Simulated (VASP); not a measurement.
# CaAlSiH (P3m1) in VASP: notebook, part 2 of 2

VASP 6.6.1.

### Step 4. Single point, LDA (atoms displaced along a vibrational mode, the cell strained)

The input, INCAR:

```
  PREC = Accurate
  ENCUT = 500
  EDIFF = 1E-6
  ISMEAR = 0
  SIGMA = 0.03
  LREAL = F
  LASPH = T
  NELM = 120
  ALGO = Normal
  ISIF = 2
  LWAVE = F
  LCHARG = T
  LELF = T
  LVHAR = T
  NBANDS = 17
  GGA_COMPAT = F
```

The input, KPOINTS:

```
regular mesh
0
Gamma
  9 9 8
```

The input, POSCAR:

```
CaAlSiH
1.0
    4.1234972096      0.0000000000      0.0000000000
   -2.0617486048      3.5710533359      0.0000000000
    0.0000000000      0.0000000000      4.4945757593
Ca Al Si H
1 1 1 1
Direct
    1.0000000000      0.0000000000      0.0181136534
    0.6666666667      0.3333333333      0.4686103795
    0.3333333333      0.6666666667      0.5459308152
    0.6666666667      0.3333333333      0.0680595917
```

Potentials or basis: VASP PAW LDA potentials, release 64 (Ca_sv, Al, Si, H).

Started as:

```console
cat potpaw_LDA.64/Ca_sv/POTCAR potpaw_LDA.64/Al/POTCAR potpaw_LDA.64/Si/POTCAR potpaw_LDA.64/H/POTCAR > POTCAR
mpirun -np 1 vasp_std > vasp.out
```

OUTCAR:

```text
PREC = Accurate
   ENCUT = 500
   EDIFF = 1E-6
   ISMEAR = 0
   LREAL = F
   LASPH = T
   NELM = 120
   ISIF = 2

 ion  position               nearest neighbor table
   1  0.000  0.000  0.018-   2 3.13   2 3.13   2 3.13
   2  0.667  0.333  0.469-   4 1.80   3 2.41   3 2.41   3 2.41   1 3.13   1 3.13   1 3.13
   3  0.333  0.667  0.546-   2 2.41   2 2.41   2 2.41
   4  0.667  0.333  0.068-   2 1.80

  LATTYP: Found a hexagonal cell.
 ALAT       =     4.1234972096
 C/A-ratio  =     1.0899912212

  Lattice vectors:

 A1 = (   4.1234972096,   0.0000000000,   0.0000000000)
 A2 = (  -2.0617486048,   3.5710533359,   0.0000000000)
 A3 = (   0.0000000000,   0.0000000000,   4.4945757593)

Analysis of symmetry for initial positions (statically):
=====================================================================
 Subroutine PRICEL returns:
 Original cell was already a primitive cell.

 Routine SETGRP: Setting up the symmetry group for a
 hexagonal supercell.

 Subroutine GETGRP returns: Found  6 space group operations
 (whereof  6 operations were pure point group operations)
 out of a pool of 24 trial point group operations.

The static configuration has the point symmetry C_3v.

Analysis of symmetry for dynamics (positions and initial velocities):
=====================================================================
 Subroutine PRICEL returns:
 Original cell was already a primitive cell.

 Routine SETGRP: Setting up the symmetry group for a
 hexagonal supercell.

 Subroutine GETGRP returns: Found  6 space group operations
 (whereof  6 operations were pure point group operations)
 out of a pool of 24 trial point group operations.

The dynamic configuration has the point symmetry C_3v.

 Subroutine INISYM returns: Found  6 space group operations
 (whereof  6 operations are pure point group operations),
 and found     1 'primitive' translations

[... 115 lines left out ...]
   IALGO  =     38    algorithm
   IMIX   =      4    mixing-type and parameters
     AMIX     =   0.40;   BMIX     =  1.00
     AMIX_MAG =   1.60;   BMIX_MAG =  1.00
  volume/ion in A,a.u.               =      16.55       111.66
  Fermi-wavevector in a.u.,A,eV,Ry     =   1.060674  2.004384 15.306965  1.125030
  Thomas-Fermi vector in A             =   2.196064
   LORBIT       =      0    0 simple, 1 ext, 2 COOP (PROOUT), +10 PAW based schemes
   GGA     = CA    functional components
   LHFCALC =     F    Hartree Fock is set to
   AEXX    =    0.0000 exact exchange contribution
   IVDW    =     0    specifies the selected vdW correction
   LEPSILON=     F    determine dielectric tensor
   LRPA    =     F    only Hartree local field effects (RPA)
 non-spin polarized calculation
 Gauss-broadening in eV      SIGMA  =   0.03
  energy-cutoff  :      500.00
  volume of cell :       66.18
 maximum number of plane-waves:      1700
 NGX is ok and might be reduce to    30
   NGX = 15   NGY = 15   NGZ = 17

 number of electron      17.9999998 magnetization

 Free energy of the ion-electron system (eV)
  ---------------------------------------------------
  ext. energy  EPLUGINS =         0.00000000
  ---------------------------------------------------
  free energy    TOTEN  =       -17.64508435 eV

  energy without entropy =      -17.64507773  energy(sigma->0) =      -17.64508104

 E-fermi :   5.4248     XC(G=0):  -9.8555

 val. band max:        5.3805098362   @ k =   0.0000   0.0000   0.5000
 cond. band min:       5.4829361785   @ k =   0.0000   0.4444   0.2500
 fundamental gap:      0.1024263423
 Fermi energy:         5.4248011029

 k-point     1 :       0.0000    0.0000    0.0000
  band No.  band energies     occupation
      1     -35.3168      2.00000
      2     -16.7068      2.00000
      3     -16.5995      2.00000
      4     -16.5995      2.00000
      5      -5.0284      2.00000
      6       0.8916      2.00000
[... 457 lines left out ...]
      4     -16.6153      2.00000
      5      -4.0316      2.00000
      6      -0.1924      2.00000
[... 9 lines left out ...]
     16      10.5392      0.00000
     17      11.1348      0.00000

 [... further k-points ...]
[... 5 lines left out ...]
  --------------------------------------------------------------------------------------
  -------------------------------------------------------------------------------------
  Total       -0.5902127     -0.5902127     -0.7375376      0.0000000      0.0000000      0.0000000
  in kB      -14.2878991    -14.2878991    -17.8543484      0.0000000      0.0000000      0.0000000
  external PRESSURE =     -15.4767155 kB  Pullay stress =       0.0000000 kB

 VOLUME and BASIS-vectors are now :
 -----------------------------------------------------------------------------
  energy-cutoff  :      500.00
  volume of cell :       66.18
      direct lattice vectors                 reciprocal lattice vectors
     4.123497210  0.000000000  0.000000000     0.242512593  0.140014711  0.000000000
    -2.061748605  3.571053336  0.000000000     0.000000000  0.280029422  0.000000000
     0.000000000  0.000000000  4.494575759     0.000000000  0.000000000  0.222490409

 POSITION                                       TOTAL-FORCE (eV/Angst)
 -----------------------------------------------------------------------------------
      0.00000      0.00000      0.08141        -0.000000      0.000000     -0.253877
      2.06175      1.19035      2.10620         0.000000      0.000000     -0.064656
     -0.00000      2.38070      2.45373        -0.000000      0.000000      0.268465
      2.06175      1.19035      0.30590         0.000000     -0.000000      0.050068
 -----------------------------------------------------------------------------------
    total drift:                                0.000000     -0.000000      0.000266

  FREE ENERGIE OF THE ION-ELECTRON SYSTEM (eV)
  ---------------------------------------------------
  free  energy   TOTEN  =       -17.6450843505 eV

  energy  without entropy=      -17.6450777304  energy(sigma->0) =      -17.64508104
```

stdout:

```text
POSCAR found type information on POSCAR CaAlSiH
 POSCAR found :  4 types and       4 ions
 scaLAPACK will be used
 LDA part: xc-table for (Slater(with rela. corr.)+CA(PZ))
 , standard interpolation
 POSCAR, INCAR and KPOINTS ok, starting setup
 FFT: planning ... GRIDC
 FFT: planning ... GRID_SOFT
 FFT: planning ... GRID
 WAVECAR not read
 entering main loop
```

Run time: 56 s. Hardware: 1 thread of Intel Xeon 8481C, shared host; peak memory 0.23 GiB.

Results:

| Item | Value |
| --- | --- |
| Free energy | -17.6451 eV |
| Pressure | -1.5 GPa |
| Largest force | 0.268 eV/Å |
| Band gap on the k mesh | 0.10 eV (least direct gap 0.97 eV) |

Forces in eV/Å, atoms in the order of the input:
```
Ca   0.000  0.000 -0.254
Al   0.000  0.000 -0.065
Si   0.000  0.000  0.268
H    0.000  0.000  0.050
```

Caveat: the cell differs from its parent crystal (atoms displaced along a vibrational mode, the cell strained). A k mesh can miss the band edges.

### Step 5. Summary

| cell | gap on the mesh (eV) | pressure (GPa) | largest force (eV/Å) |
| --- | --- | --- | --- |
| a = 4.090, b = 4.090, c = 4.458 Å, angles 90.0, 90.0, 120.0°, 4 atoms, atomic positions A | 0.10 | 0.1 | 0.01 |
| a = 3.987, b = 3.987, c = 4.346 Å, angles 90.0, 90.0, 120.0°, 4 atoms, atomic positions B | 0.12 | 6.8 | 0.30 |
| a = 4.123, b = 4.123, c = 4.495 Å, angles 90.0, 90.0, 120.0°, 4 atoms, atomic positions C | 0.10 | -1.5 | 0.27 |

Alike in all rows: task single point; level LDA; potentials or basis VASP PAW LDA potentials, release 64 (Ca_sv, Al, Si, H); no spin polarisation; k mesh 9 × 9 × 8; cutoff (eV) 500; smearing gaussian 0.03 eV.

Caveats: the cell stands under pressure (at least some runs).

Total energies depend on the potentials used, so only differences within one code and one set of settings carry meaning.
